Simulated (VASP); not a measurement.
An input for VASP 6.6.1 (CaF2):

File INCAR:

```
SYSTEM = CaF2
ALGO     = Normal         ! electronic algorithm
EDIFF    = 1E-6           ! SCF threshold, eV
ENCUT    = 600            ! plane-wave cutoff, eV
GGA      = PS             ! functional
GGA_COMPAT= .FALSE.      
ISIF     = 2              ! what is computed and relaxed
ISMEAR   = 0              ! smearing method
LASPH    = .TRUE.         ! aspherical terms in the spheres
LCHARG   = .TRUE.         ! write CHGCAR
LELF     = .TRUE.         ! ELF
LREAL    = .FALSE.        ! projectors in reciprocal space
LVHAR    = .TRUE.       
LWAVE    = .FALSE.        ! write WAVECAR
NBANDS   = 46             ! bands
NELM     = 120            ! most SCF steps
PREC     = Accurate       ! precision mode
SIGMA    = 0.02           ! smearing width, eV
```

The input KPOINTS:

```
k-points
0
G
  9 9 4
  0 0 0
```

Contents of POSCAR:

```
CaF2
1.0
    3.8325188000      0.0000000000      0.0000000000
   -1.9162594000      3.3190586000      0.0000000000
    0.0000000000      0.0000000000      9.3877154000
F Ca
6 3
Direct
    0.0000000000      0.0000000000      0.0000000000
    0.3333330000      0.6666670000      0.1666646000
    0.6666670000      0.3333330000      0.3333399000
    0.0000000000      0.0000000000      0.5000045000
    0.3333330000      0.6666670000      0.6666691000
    0.6666670000      0.3333330000      0.8333337000
    0.6666670000      0.3333330000      0.0833323000
    0.3333330000      0.6666670000      0.4166722000
    0.0000000000      0.0000000000      0.7500014000
```

Potentials or basis: VASP PAW PBE potentials, release 64 (F, Ca_sv).

Launch:

```console
$ cat potpaw_PBE.64/F/POTCAR potpaw_PBE.64/Ca_sv/POTCAR > POTCAR
$ mpirun -np 1 vasp_std > vasp.out
```

Question: Does this run start?

Answer: The run stopped without a result. It printed:

OUTCAR:

```text
SYSTEM = CaF2
   EDIFF = 1E-6
   ENCUT = 600
   GGA = PS
   ISIF = 2
   ISMEAR = 0
   LASPH = .TRUE.
   LREAL = .FALSE.
   NELM = 120
   PREC = Accurate
[... 43 lines left out ...]
|     E        R     R  R     R  O     O  R     R     ###     ###     ###     |
|     E        R     R  R     R  O     O  R     R     ###     ###     ###     |
|     EEEEE    RRRRRR   RRRRRR   O     O  RRRRRR       #       #       #      |
|     E        R   R    R   R    O     O  R   R                               |
|     E        R    R   R    R   O     O  R    R      ###     ###     ###     |
|     EEEEEEE  R     R  R     R  OOOOOOO  R     R     ###     ###     ###     |
|                                                                             |
|     PRICELV: current lattice and primitive lattice are incommensurate       |
|     within SYMPREC.                                                         |
|                                                                             |
|       ---->  I REFUSE TO CONTINUE WITH THIS SICK JOB ... BYE!!! <----       |
|                                                                             |
 -----------------------------------------------------------------------------
```

On the terminal:

```text
POSCAR found type information on POSCAR F Ca
 POSCAR found :  2 types and       9 ions
[... 26 lines left out ...]

1
```

Run time: the PBEsol single point behind this (9 atoms in its input) lasted 2 s of wall time on one MPI rank of virtual AMD Turin. The host was shared with other jobs, which can slow a run.
